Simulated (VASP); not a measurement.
# O (P6_3/mmc) in VASP: further runs, part 2 of 2

VASP 6.6.1.

### 3 Electric field gradients, PBEsol (zz strain of -2 %)

The input, INCAR:

```
SYSTEM = O
  PREC = Accurate
  ENCUT = 520
  EDIFF = 1E-8
  ISMEAR = -1
  SIGMA = 0.03
  LREAL = .FALSE.
  LASPH = .TRUE.
  NELM = 120
  ALGO = Normal
  ISIF = 2
  LWAVE = .FALSE.
  LCHARG = .FALSE.
  GGA = PS
  LEFG = .TRUE.
  NBANDS = 20
  GGA_COMPAT = .FALSE.
```

The input, KPOINTS:

```
Automatic mesh
0
G
  13 13 5
  0 0 0
```

The input, POSCAR:

```
O
1.0
    2.5609995414      0.0000000000      0.0000000000
   -1.2804997707      2.2178906619      0.0000000000
    0.0000000000      0.0000000000      6.4435000000
O
4
Direct
    0.3333333333      0.6666666667      0.1610000000
    0.6666666667      0.3333333333      0.6610000000
    0.3333333333      0.6666666667      0.3390000000
    0.6666666667      0.3333333333      0.8390000000
```

Potentials or basis: VASP PAW PBE potentials, release 64 (O).

The run is started by

```console
$ cat potpaw_PBE.64/O/POTCAR > POTCAR
$ mpirun -np 1 vasp_std > vasp.out
```

OUTCAR:

```text
SYSTEM = O
   PREC = Accurate
   ENCUT = 520
   EDIFF = 1E-8
   ISMEAR = -1
   LREAL = .FALSE.
   LASPH = .TRUE.
   NELM = 120
   ISIF = 2
   GGA = PS

 ion  position               nearest neighbor table
   1  0.333  0.667  0.161-   3 1.15
   2  0.667  0.333  0.661-   4 1.15
   3  0.333  0.667  0.339-   1 1.15
   4  0.667  0.333  0.839-   2 1.15

  LATTYP: Found a hexagonal cell.
 ALAT       =     2.5609995414
 C/A-ratio  =     2.5160098219

  Lattice vectors:

 A1 = (   2.5609995414,   0.0000000000,   0.0000000000)
 A2 = (  -1.2804997707,   2.2178906619,   0.0000000000)
 A3 = (   0.0000000000,   0.0000000000,   6.4435000000)

Analysis of symmetry for initial positions (statically):
=====================================================================
 Subroutine PRICEL returns:
 Original cell was already a primitive cell.

 Routine SETGRP: Setting up the symmetry group for a
 hexagonal supercell.
[... 755 lines left out ...]
     -0.00000      1.47859      1.03740        -0.000000     -0.000000     -7.390789
      1.28050      0.73930      4.25915         0.000000      0.000000     -7.390789
     -0.00000      1.47859      2.18435         0.000000      0.000000      7.390789
      1.28050      0.73930      5.40610        -0.000000      0.000000      7.390789
 -----------------------------------------------------------------------------------
    total drift:                               -0.000000      0.000000      0.000000

  FREE ENERGIE OF THE ION-ELECTRON SYSTEM (eV)
  ---------------------------------------------------
  free  energy   TOTEN  =       -19.5607518326 eV

  energy  without entropy=      -19.5530151814  energy(sigma->0) =      -19.55688351

 Electric field gradients (V/A^2)
---------------------------------------------------------------------
 ion       V_xx      V_yy      V_zz      V_xy      V_xz      V_yz
---------------------------------------------------------------------
   1     -51.621   -51.624   103.245    -0.002     0.000    -0.000
   2     -51.621   -51.624   103.245    -0.002    -0.000     0.000
   3     -51.621   -51.624   103.245    -0.002    -0.000     0.000
   4     -51.621   -51.624   103.245    -0.002     0.000    -0.000
---------------------------------------------------------------------

 Electric field gradients after diagonalization (V/A^2)
 (convention: |V_zz| > |V_xx| > |V_yy|)
----------------------------------------------------------------------
 ion       V_xx      V_yy      V_zz     asymmetry (V_yy - V_xx)/ V_zz
----------------------------------------------------------------------
   1     -51.625   -51.620   103.245       0.000
   2     -51.625   -51.620   103.245       0.000
   3     -51.625   -51.620   103.245       0.000
   4     -51.625   -51.620   103.245       0.000
----------------------------------------------------------------------

           NMR quadrupolar parameters

 Cq : quadrupolar parameter    Cq=e*Q*V_zz/h
 eta: asymmetry parameters     (V_yy - V_xx)/ V_zz
 Q  : nuclear electric quadrupole moment in mb (millibarn)
----------------------------------------------------------------------
 ion       Cq(MHz)       eta       Q (mb)
----------------------------------------------------------------------
   1       0.250       0.000       1.000
   2       0.250       0.000       1.000
   3       0.250       0.000       1.000
   4       0.250       0.000       1.000
----------------------------------------------------------------------
```

OSZICAR:

```text
N       E                     dE             d eps       ncg     rms          rms(c)
DAV:   1     0.119517770514E+03    0.11952E+03   -0.14515E+04  2528   0.118E+03
DAV:   2    -0.153839402527E+02   -0.13490E+03   -0.13133E+03  3064   0.278E+02
DAV:   3    -0.202611351269E+02   -0.48772E+01   -0.48416E+01  3372   0.512E+01
DAV:   4    -0.202827104670E+02   -0.21575E-01   -0.21572E-01  2940   0.366E+00
DAV:   5    -0.202828085709E+02   -0.98104E-04   -0.98103E-04  3072   0.229E-01    0.659E+00
DAV:   6    -0.196962451954E+02    0.58656E+00   -0.45340E-01  2980   0.593E+00    0.349E+00
DAV:   7    -0.195571396657E+02    0.13911E+00   -0.47299E-01  3204   0.583E+00    0.665E-01
DAV:   8    -0.195611345215E+02   -0.39949E-02   -0.47768E-02  2744   0.164E+00    0.118E-01
DAV:   9    -0.195607652846E+02    0.36924E-03   -0.11456E-03  3152   0.290E-01    0.499E-02
DAV:  10    -0.195607526979E+02    0.12587E-04   -0.75117E-05  3100   0.854E-02    0.778E-03
DAV:  11    -0.195607545293E+02   -0.18314E-05   -0.15573E-05  2940   0.317E-02    0.108E-02
DAV:  12    -0.195607518883E+02    0.26411E-05   -0.36105E-06  3048   0.167E-02    0.263E-03
DAV:  13    -0.195607518112E+02    0.77085E-07   -0.77153E-07  2768   0.660E-03    0.399E-04
DAV:  14    -0.195607518384E+02   -0.27238E-07   -0.12318E-08  2252   0.885E-04    0.689E-05
DAV:  15    -0.195607518326E+02    0.58014E-08   -0.48795E-10  1380   0.204E-04
   1 F= -.19560752E+02 E0= -.19556884E+02  d E =-.773665E-02
```

stdout:

```text
POSCAR found type information on POSCAR O
 POSCAR found :  1 types and       4 ions
 scaLAPACK will be used
 -----------------------------------------------------------------------------
|                                                                             |
|                                                                             |
|     You enforced a specific xc type in the INCAR file but a different       |
|     I HOPE YOU KNOW WHAT YOU ARE DOING!                                     |
|                                                                             |
 -----------------------------------------------------------------------------

 LDA part: xc-table for (Slater+PW92), standard interpolation
 POSCAR, INCAR and KPOINTS ok, starting setup
 FFT: planning ... GRIDC
 FFT: planning ... GRID_SOFT
 FFT: planning ... GRID
 WAVECAR not read
 entering main loop
ion   1

ion   2

ion   3

ion   4
```

It took 32 s on 1 thread of Intel Xeon (Emerald Rapids), shared host; peak memory 0.16 GiB.

Results:

| Quantity | Value |
| --- | --- |
| Free energy | -19.5608 eV |
| Pressure | 27.2 GPa |
| Largest force | 7.391 eV/Å |
| Band gap on the k mesh | zero (bands 12 and 13 overlap by 1.97 eV) |
| Largest electric field gradient by atom | O +103.2 V/Å² |

Forces on the atoms (eV/Å):
```
O    0.000  0.000 -7.391
O    0.000  0.000 -7.391
O    0.000  0.000  7.391
O    0.000  0.000  7.391
```

Electric field gradients, principal values (V/Å²):
| atom | least | middle | greatest (by size) |
| --- | --- | --- | --- |
| 1 O | -51.620 | -51.625 | 103.245 |
| 2 O | -51.620 | -51.625 | 103.245 |
| 3 O | -51.620 | -51.625 | 103.245 |
| 4 O | -51.620 | -51.625 | 103.245 |

Caveat: the cell differs from its parent crystal (zz strain of -2 %); the standard files for N, O and F lose accuracy on very short bonds; spin is off for a triplet molecule; the stress differs along the axes, from -5 to 93 GPa; this functional lacks dispersion, which holds the molecules together, so the pressure and a relaxed volume are unreliable; without QUAD_EFG the Cq values of the log hold for a quadrupole moment of 1 mb, not for the nuclei; the PAW data sets were made with another functional, which shifts forces and pressure a little.
